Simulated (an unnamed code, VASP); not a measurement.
## SiO2: VASP beside the unnamed code

The input POSCAR:

```
SiO2
1.0
    4.9129987838      0.0000000000      0.0000000000
   -2.4564993919      4.2547817555      0.0000000000
    0.0000000000      0.0000000000      5.4050000000
Si O
3 6
Direct
    0.4650000000      0.0000000000      0.3333333333
    0.0000000000      0.4650000000      0.6666666667
    0.5350000000      0.5350000000      0.0000000000
    0.4150000000      0.2720000000      0.2130000000
    0.7280000000      0.1430000000      0.5463333333
    0.8570000000      0.5850000000      0.8796666667
    0.2720000000      0.4150000000      0.7870000000
    0.1430000000      0.7280000000      0.4536666667
    0.5850000000      0.8570000000      0.1203333333
```

INCAR.step1

```
PREC = Accurate
ENCUT = 600
ISMEAR = 0
SIGMA = 0.02
LREAL = False
LASPH = True
NELM = 80
GGA = PE
ALGO = Normal
EDIFF = 1E-4
LWAVE = True
LCHARG = False
```

Contents of INCAR.step2:

```
PREC = Accurate
ENCUT = 600
EDIFF = 1E-6
ISMEAR = 0
SIGMA = 0.02
LREAL = False
LASPH = True
NELM = 80
ALGO = Normal
ISIF = 3
LWAVE = False
LCHARG = False
METAGGA = R2SCAN
LMIXTAU = True
IBRION = 2
NSW = 100
EDIFFG = -0.005
ISTART = 1
```

The input KPOINTS:

```
Automatic mesh
0
Gamma
  6 6 4
```

Input for the unnamed code:

```yaml
crystal:
  lattice:
    - [4.9129987838, 0.0, 0.0]
    - [-2.4564993919, 4.2547817555, 0.0]
    - [0.0, 0.0, 5.405]
  atoms:
    - { symbol: Si, position: [0.465, 0.0, 0.3333333333] }
    - { symbol: Si, position: [0.0, 0.465, 0.6666666667] }
    - { symbol: Si, position: [0.535, 0.535, 0.0] }
    - { symbol: O, position: [0.415, 0.272, 0.213] }
    - { symbol: O, position: [0.728, 0.143, 0.5463333333] }
    - { symbol: O, position: [0.857, 0.585, 0.8796666667] }
    - { symbol: O, position: [0.272, 0.415, 0.787] }
    - { symbol: O, position: [0.143, 0.728, 0.4536666667] }
    - { symbol: O, position: [0.585, 0.857, 0.1203333333] }
basis:
  ecutwfc: 500
kpoints:
  mp_grid: { grid: [6, 6, 4] }
hamiltonian:
  xc: r2scan
scf:
  occupations: { method: gaussian, width: 0.02 }
output:
  forces: true
  stress: true
  eigenvalues: true
relax:
  adjacent_minimum: "off"
  f_tol: 0.005
  max_steps: 80
  cell: { stress_tol: 0.05 }
```

Alike in both runs: task relaxation of cell and atoms; functional r2SCAN; k mesh 6 × 6 × 4; occupations gaussian, width 0.02 eV; no spin polarisation.

```csv
,VASP,unnamed code
version,VASP 6.6.1,unnamed code
potentials or method,"VASP PAW PBE potentials, release 64 (Si, O)","scalar-relativistic, plane waves, PAW"
plane-wave cutoff (eV),600,500
valence electrons in the cell,48,48
```

The unnamed code gave:

```
gap on the k mesh at the Fermi level, each at its own relaxed structure (eV)  : 6.59
relaxed volume (Å³/atom)                                                      : 12.64
relaxed length of the cell vector where the two differ most in proportion (Å) : 4.925
```

Question: Estimate VASP's values.

Answer: gap on the k mesh at the Fermi level, each at its own relaxed structure (eV): 6.61; relaxed volume (Å³/atom): 12.60; relaxed length of the cell vector where the two differ most in proportion (Å): 4.917.

VASP's potentials were made for PBE, not for r2SCAN.

How long it took:

|  | VASP | unnamed code |
| --- | --- | --- |
| wall time | not given | 23 s |
| run on | 1 core | 4 threads |
| processor | AMD EPYC 9R45 (Zen 5) | Intel Xeon Platinum 8259CL (Skylake/Cascade Lake) |
| launch command | `mpirun -np 1 vasp_std > vasp.out` | `dft run input.yaml --threads 4 --pin off --max-ram 10240MiB --backend cpu --events-out ev --progress --plain --runs-dir out` |

Each run was timed once on a shared host, so it is rough. The unnamed code's time covers its whole relaxation, of 5 steps. The unnamed code was a development build. These times show the scale of the cost.
